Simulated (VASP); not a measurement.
# InSb in VASP: a series of runs

InSb is run at these levels: HSE06; tasks: single point.

All numbers are computed with VASP 6.6.1; they aren't measurements. Logs are shortened: lines on timing, memory, paths and dates and some standing lists are left out, and cuts for length are marked.

## (1) The cell of the first run

The structure is trigonal, space group R3m (No. 160). Conventional cell: a = 4.731 Å, b = 4.731 Å, c = 11.221 Å, α = 90.00°, β = 90.00°, γ = 120.00°. In (site symmetry 3m) has 4 Sb at 2.84 to 2.87 Å within 3.7 Å. Within 3.7 Å of Sb (site symmetry 3m) lie 4 In at 2.84 to 2.87 Å.

## (2) Single point, HSE06 (epitaxial 111 strain +2.0%)

The input, POSCAR:

```
InSb
1.0
   -0.0706465738      3.2744566987      3.2744566987
    3.2744566987     -0.0706465738      3.2744566987
    3.2744566987      3.2744566987     -0.0706465738
In Sb
1 1
Direct
   -0.0017618788     -0.0017618788     -0.0017618788
    0.2517618788      0.2517618788      0.2517618788
```

The input, INCAR.step1:

```
ALGO = Normal
EDIFF = 1E-5
ENCUT = 520
GGA = PE
ISIF = 2
ISMEAR = 0
LASPH = True
LREAL = False
LWAVE = True
NBANDS = 16
NELM = 80
PREC = Accurate
SIGMA = 0.01
```

The input, INCAR.step2:

```
ALGO = Normal
EDIFF = 1E-6
ENCUT = 520
GGA = PE
HFSCREEN = 0.2079
ISIF = 2
ISMEAR = 0
ISTART = 1
LASPH = True
LCHARG = True
LELF = True
LHFCALC = True
LREAL = False
LVHAR = True
LWAVE = False
NBANDS = 16
NELM = 80
PREC = Accurate
PRECFOCK = Normal
SIGMA = 0.01
```

The input, KPOINTS:

```
k-points
0
Gamma
  4 4 4
```

Potentials or basis: VASP PAW PBE potentials, release 64 (In_d, Sb).

Started as:

```
$ cat potpaw_PBE.64/In_d/POTCAR potpaw_PBE.64/Sb/POTCAR > POTCAR
$ cp INCAR.step1 INCAR
$ mpirun -np 1 vasp_std > vasp.out
$ cp INCAR.step2 INCAR
$ mpirun -np 1 vasp_std > vasp.out
```

OUTCAR:

```text
EDIFF = 1E-6
   ENCUT = 520
   GGA = PE
   HFSCREEN = 0.2079
   ISIF = 2
   ISMEAR = 0
   ISTART = 1
   LASPH = True
   LHFCALC = True
   LREAL = False
   NELM = 80
   PREC = Accurate
   PRECFOCK = Normal

 ion  position               nearest neighbor table
   1  0.998  0.998  0.998-   2 2.84   2 2.87   2 2.87   2 2.87
   2  0.252  0.252  0.252-   1 2.84   1 2.87   1 2.87   1 2.87

  LATTYP: Found a trigonal (rhomboedric) cell.
 ALAT       =     4.6313199287
 COS(alpha) =     0.4783136245

  Lattice vectors:

 A1 = (  -0.0706465738,   3.2744566987,   3.2744566987)
 A2 = (   3.2744566987,  -0.0706465738,   3.2744566987)
 A3 = (   3.2744566987,   3.2744566987,  -0.0706465738)

Analysis of symmetry for initial positions (statically):
=====================================================================
 Subroutine PRICEL returns:
 Original cell was already a primitive cell.

 Routine SETGRP: Setting up the symmetry group for a
 trigonal (rhombohedral) supercell.

 Subroutine GETGRP returns: Found  6 space group operations
 (whereof  6 operations were pure point group operations)
 out of a pool of 12 trial point group operations.

The static configuration has the point symmetry C_3v.

Analysis of symmetry for dynamics (positions and initial velocities):
=====================================================================
 Subroutine PRICEL returns:
 Original cell was already a primitive cell.

 Routine SETGRP: Setting up the symmetry group for a
 trigonal (rhombohedral) supercell.

 Subroutine GETGRP returns: Found  6 space group operations
 (whereof  6 operations were pure point group operations)
 out of a pool of 12 trial point group operations.

The dynamic configuration has the point symmetry C_3v.

 Subroutine INISYM returns: Found  6 space group operations
 (whereof  6 operations are pure point group operations),
 and found     1 'primitive' translations

----------------------------------------------------------------------------------------

                                     Primitive cell

  volume of cell :      72.4900

  direct lattice vectors                    reciprocal lattice vectors
    -0.070646574  3.274456699  3.274456699    -0.147842197  0.151102236  0.151102236
     3.274456699 -0.070646574  3.274456699     0.151102236 -0.147842197  0.151102236
[... 80 lines left out ...]
   ISYM   =      3    0-nonsym 1-usesym 2-fastsym
   POTIM  = 0.5000    time-step for ionic-motion
   TEBEG  =    0.0;   TEEND  =   0.0 temperature during run
   PSTRESS=    0.0 pullay stress
   NELECT =      18.0000    total number of electrons
   NUPDOWN=      -1.0000    fix difference up-down
   EMIN   =  10.00;   EMAX   =-10.00  energy-range for DOS
   EFERMI =   0.00;   METHOD = LEGACY
   ISMEAR =     0;   SIGMA  =   0.01  broadening in eV -4-tet -1-fermi 0-gaus
   EFERMI_NEDOS =   21; number of points for ismear=-14 and -15
   IALGO  =     38    algorithm
   IMIX   =      1    mixing-type and parameters
     AMIX     =   0.40;   BMIX     =  1.00
     AMIX_MAG =   1.60;   BMIX_MAG =  1.00
  volume/ion in A,a.u.               =      36.24       244.59
  Fermi-wavevector in a.u.,A,eV,Ry     =   1.028979  1.944488 14.405809  1.058797
  Thomas-Fermi vector in A             =   2.163003
   LORBIT       =      0    0 simple, 1 ext, 2 COOP (PROOUT), +10 PAW based schemes
   GGA     = PE    functional components
   LHFCALC =     T    Hartree Fock is set to
   PRECFOCK=normal    Normal, Fast or Accurate (Low or Medium for compatibility)
   ENCUT4O =  -1.0   cutoff for four orbital integrals eV
   NKREDX  =     1    reduce k-point grid by
   NKREDY  =     1    reduce k-point grid by
   NKREDZ  =     1    reduce k-point grid by
   AEXX    =    0.2500 exact exchange contribution
   HFSCREEN=    0.2079 screening length (either q_TF or 0.3 A-1)
   HFSCREENC=   0.2079 screening length for correlation (either q_TF or 0.3 A-1)
   ENCUTFOCK=  -1.0 apply spherical cutoff to Coloumb kernel
   IVDW    =     0    specifies the selected vdW correction
   LEPSILON=     F    determine dielectric tensor
   LRPA    =     F    only Hartree local field effects (RPA)
 non-spin polarized calculation
 Gauss-broadening in eV      SIGMA  =   0.01
  energy-cutoff  :      520.00
  volume of cell :       72.49
 maximum number of plane-waves:      1964
 NGX is ok and might be reduce to    36
  NGX = 28; NGY = 28; NGZ = 28

 number of electron      18.0000004 magnetization

 Free energy of the ion-electron system (eV)
  ---------------------------------------------------
  ext. energy  EPLUGINS =         0.00000000
  ---------------------------------------------------
  free energy    TOTEN  =        -8.31972213 eV

  energy without entropy =       -8.31972213  energy(sigma->0) =       -8.31972213

 E-fermi :   4.1637     XC(G=0):  -7.0357

 val. band max:        4.0785134120   @ k =   0.0000   0.0000   0.0000
 cond. band min:       4.3094863048   @ k =   0.0000   0.0000   0.0000
 fundamental gap:      0.2309728928
 Fermi energy:         4.1637163220

 k-point     1 :       0.0000    0.0000    0.0000
  band No.  band energies     occupation
      1     -12.2084      2.00000
      2     -12.2044      2.00000
      3     -12.2044      2.00000
      4     -12.1325      2.00000
      5     -12.1325      2.00000
      6      -7.2221      2.00000
[... 224 lines left out ...]
      3     -12.1880      2.00000
      4     -12.1306      2.00000
      5     -12.1306      2.00000
      6      -5.7698      2.00000
[... 8 lines left out ...]
     15      14.1612      0.00000
     16      14.1612      0.00000

------------------------ aborting loop because EDIFF is reached ----------------------------------------

  FORCE on cell =-STRESS in cart. coord.  units (eV):
  Direction    XX          YY          ZZ          XY          YZ          ZX
  --------------------------------------------------------------------------------------
  -------------------------------------------------------------------------------------
  Total       -0.6222940     -0.6222940     -0.6222940      0.2134280      0.2134280      0.2134280
  in kB      -13.7539784    -13.7539784    -13.7539784      4.7171986      4.7171986      4.7171986
  external PRESSURE =     -13.7539784 kB  Pullay stress =       0.0000000 kB

 VOLUME and BASIS-vectors are now :
 -----------------------------------------------------------------------------
  energy-cutoff  :      520.00
  volume of cell :       72.49
      direct lattice vectors                 reciprocal lattice vectors
    -0.070646574  3.274456699  3.274456699    -0.147842197  0.151102236  0.151102236
     3.274456699 -0.070646574  3.274456699     0.151102236 -0.147842197  0.151102236
     3.274456699  3.274456699 -0.070646574     0.151102236  0.151102236 -0.147842197

 POSITION                                       TOTAL-FORCE (eV/Angst)
 -----------------------------------------------------------------------------------
      6.46685      6.46685      6.46685        -0.007755     -0.007755     -0.007755
      1.63098      1.63098      1.63098         0.007755      0.007755      0.007755
 -----------------------------------------------------------------------------------
    total drift:                                0.000338      0.000347      0.000336

  FREE ENERGIE OF THE ION-ELECTRON SYSTEM (eV)
  ---------------------------------------------------
  free  energy   TOTEN  =        -8.3197221296 eV

  energy  without entropy=       -8.3197221296  energy(sigma->0) =       -8.31972213
```

OSZICAR.step1:

```text
N       E                     dE             d eps       ncg     rms          rms(c)
DAV:   1     0.116838188676E+03    0.11684E+03   -0.79841E+03   416   0.113E+03
DAV:   2     0.101917703773E+01   -0.11582E+03   -0.11086E+03   464   0.289E+02
DAV:   3    -0.669779496893E+01   -0.77170E+01   -0.76920E+01   504   0.756E+01
DAV:   4    -0.691006181403E+01   -0.21227E+00   -0.21220E+00   520   0.145E+01
DAV:   5    -0.692219891615E+01   -0.12137E-01   -0.12137E-01   616   0.294E+00    0.380E+00
DAV:   6    -0.681980848326E+01    0.10239E+00   -0.16480E-01   608   0.578E+00    0.222E+00
DAV:   7    -0.680795239887E+01    0.11856E-01   -0.70827E-02   584   0.226E+00    0.619E-01
DAV:   8    -0.680969803524E+01   -0.17456E-02   -0.82288E-03   496   0.984E-01    0.239E-01
DAV:   9    -0.681058033792E+01   -0.88230E-03   -0.11470E-03   488   0.292E-01    0.770E-02
DAV:  10    -0.681064574690E+01   -0.65409E-04   -0.58922E-05   536   0.486E-02    0.384E-02
DAV:  11    -0.681070281527E+01   -0.57068E-04   -0.99734E-05   480   0.580E-02    0.261E-02
DAV:  12    -0.681070410156E+01   -0.12863E-05   -0.15551E-06   400   0.800E-03
   1 F= -.68107041E+01 E0= -.68107041E+01  d E =-.655326E-29
```

It took 45 min on 1 thread of Oxide Virtual Turin-like, shared host; peak memory 0.29 GiB.

Results:

```yaml
Free_energy: -8.3197 eV
Pressure: -1.4 GPa
Largest_force: 0.013 eV/Å
Band_gap_on_the_k_mesh: 0.23 eV
```

Forces on the atoms (eV/Å):
```
In  -0.008 -0.008 -0.008
Sb   0.008  0.008  0.008
```

Stress tensor (GPa, compression positive):
```
-1.38  0.47  0.47
 0.47 -1.38  0.47
 0.47  0.47 -1.38
```

Levels at points of the mesh, in eV from the valence-band top:
```tsv
k point	band 5	band 6	band 7	band 8	band 9	band 10	band 11	band 12	band 13	band 14
(0.00, 0.00, 0.00)	-16.21	-11.30	-0.07	-0.07	0.00	0.23	3.56	3.56	3.83	6.51
(0.50, 0.00, 0.00)	-16.21	-9.98	-5.78	-1.00	-0.88	1.12	4.51	4.58	6.93	8.81
(0.50, 0.50, 0.00)	-16.20	-9.34	-6.11	-2.32	-2.13	1.83	2.12	8.71	8.89	9.50
(0.50, 0.50, 0.50)	-16.21	-9.85	-5.72	-1.11	-1.11	0.77	4.38	4.38	6.76	9.08
```

Caveat: the cell differs from its parent crystal (epitaxial 111 strain +2.0%); the PAW data sets were made with another functional, which shifts forces and pressure a little; spin-orbit coupling is left out, which moves the levels of the heavy elements.

## (3) Single point, HSE06 (shear xy strain -0.5%)

The input, POSCAR:

```
InSb
1.0
   -0.0081987825      3.2795130122      3.2795130122
    3.2795130122     -0.0081987825      3.2795130122
    3.2713142297      3.2713142297      0.0000000000
In Sb
1 1
Direct
   -0.0004462748     -0.0004462748      0.0004462748
    0.2504462748      0.2504462748      0.2495537252
```

The input, INCAR.step1:

```
PREC = Accurate
ENCUT = 520
EDIFF = 1E-5
ISMEAR = -1
SIGMA = 0.02
LREAL = F
LASPH = T
NELM = 60
ALGO = Normal
ISIF = 2
LWAVE = T
LCHARG = F
GGA = PE
NBANDS = 16
```

The input, INCAR.step2:

```
PREC = Accurate
ENCUT = 520
EDIFF = 1E-7
ISMEAR = -1
SIGMA = 0.02
LREAL = F
LASPH = T
NELM = 60
ALGO = Normal
ISIF = 2
LWAVE = F
LCHARG = F
GGA = PE
LHFCALC = T
HFSCREEN = 0.2079
PRECFOCK = Normal
ISTART = 1
NBANDS = 16
```

The input, KPOINTS:

```
Automatic mesh
0
Gamma
  4 4 4
```

Potentials or basis: VASP PAW PBE potentials, release 64 (In_d, Sb).

Started as:

```
$ cat potpaw_PBE.64/In_d/POTCAR potpaw_PBE.64/Sb/POTCAR > POTCAR
$ cp INCAR.step1 INCAR
$ mpirun -np 1 vasp_std > vasp.out
$ cp INCAR.step2 INCAR
$ mpirun -np 1 vasp_std > vasp.out
```

Wall time 62 min (1 thread of Oxide Virtual Turin-like, shared host); peak memory 0.3 GiB.

It converged, with:

| Quantity | Value |
| --- | --- |
| Free energy | -8.3388 eV |
| Pressure | -0.6 GPa |
| Largest force | 0.008 eV/Å |
| Band gap on the k mesh | 0.30 eV |

Forces on the atoms (eV/Å):
```
In   0.000  0.000  0.008
Sb   0.000  0.000 -0.008
```

Stress tensor (GPa, compression positive):
```
-0.56  0.13  0.00
 0.13 -0.56  0.00
 0.00  0.00 -0.56
```

Levels at points of the mesh, in eV from the valence-band top:
```tsv
k point	band 5	band 6	band 7	band 8	band 9	band 10	band 11	band 12	band 13	band 14
(0.00, 0.00, 0.00)	-16.27	-11.48	-0.04	-0.02	0.00	0.30	3.61	3.63	3.64	6.52
(0.50, 0.00, 0.00)	-16.27	-10.07	-5.91	-1.04	-1.02	1.11	4.50	4.51	6.90	9.05
(0.50, 0.50, 0.00)	-16.26	-9.42	-6.24	-2.36	-2.31	1.90	1.98	9.02	9.04	9.61
(0.00, 0.00, 0.50)	-16.27	-10.05	-5.90	-1.06	-1.04	1.07	4.48	4.49	6.87	9.08
(0.50, 0.00, 0.50)	-16.26	-9.42	-6.24	-2.34	-2.34	1.93	1.95	9.03	9.03	9.61
```

Caveat: the cell differs from its parent crystal (shear xy strain -0.5%); the PAW data sets were made with another functional, which shifts forces and pressure a little; spin-orbit coupling is left out, which moves the levels of the heavy elements.
